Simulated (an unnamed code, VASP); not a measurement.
**One calculation of ZnSe, two programs**

```
Zn Se
1.0
    -0.05668    2.80546    2.80546
     2.80546   -0.05668    2.80546
     2.80546    2.80546   -0.05668
Zn Se
1 1
Direct
  0.00000 0.00000 0.00000
  0.25000 0.25000 0.25000
```

Alike in both runs: task single point; functional LDA; k mesh 6 × 6 × 6; occupations gaussian, width 0.02 eV; no spin polarisation.

```csv
,VASP,unnamed code
version,VASP 6.6.1,unnamed code
potentials or method,"VASP PAW LDA potentials, release 64 (Zn, Se), cutoff 500 eV","plane waves, PAW"
valence electrons in the cell,18,28
```

The unnamed code gave:

| Item | Value |
| --- | --- |
| pressure (GPa) | -3.3 |
| traceless stress, the component that is largest in VASP (GPa) | 1.14 |

Which values does VASP return?

Pressure (GPa): -3.0; traceless stress, the component that is largest in VASP (GPa): 1.16.

LDA's correlation is that of Perdew and Zunger in VASP and of Perdew and Wang (1992) in the unnamed code. VASP's potentials hold 18 valence electrons a cell and the unnamed code's 28, so a difference there can come from the potentials and not from the codes.
